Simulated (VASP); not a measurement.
Input of a VASP 6.6.1 run:

File INCAR:

```
SYSTEM = SnO2
ALGO = Normal
EDIFF = 1E-8
ENCUT = 600
GGA = PS
IBRION = 6
ISIF = 3
ISMEAR = 0
LASPH = .TRUE.
LCHARG = .FALSE.
LREAL = .FALSE.
LWAVE = .FALSE.
NELM = 80
NFREE = 2
NSW = 1
POTIM = 0.015
PREC = Accurate
SIGMA = 0.05
```

KPOINTS

```
k-points
0
G
  10 10 10
  0 0 0
```

File POSCAR:

```
SnO2
1.0
    0.0000000000      2.5425519447      2.5425519447
    2.5425519447      0.0000000000      2.5425519447
    2.5425519447      2.5425519447      0.0000000000
Sn O
1 2
Direct
    0.0000000000      0.0000000000      0.0000000000
    0.2500000000      0.2500000000      0.2500000000
    0.7500000000      0.7500000000      0.7500000000
```

Potentials or basis: VASP PAW PBE potentials, release 64 (Sn_d, O).

Launch:

```console
$ cat potpaw_PBE.64/Sn_d/POTCAR potpaw_PBE.64/O/POTCAR > POTCAR
$ mpirun -np 1 vasp_std > vasp.out
```

**Question.** What does it give for the elastic constants C11, C12, C44?

**Answer.** 505, 58, 18 GPa.

**Question.** Estimate the Voigt bulk modulus.

**Answer.** 207 GPa.

**Question.** Estimate the highest phonon frequency at Γ, LO-TO splitting left out.

**Answer.** 519 cm⁻¹.

Elastic tensor in Voigt notation (GPa, in the Cartesian axes of the cell as first typed):
```
505  58  58   0   0   0
 58 505  58   0   0   0
 58  58 505   0   0   0
  0   0   0  18   0   0
  0   0   0   0  18   0
  0   0   0   0   0  18
```

Caveat: the PAW data sets were made with another functional, which shifts forces and pressure a little.

The PBEsol elastic-constant run behind this (3 atoms in its input) needed 19 min of wall time on one MPI rank of Intel Xeon Platinum 8559C (Emerald Rapids). The host was shared with other jobs, which can slow a run.
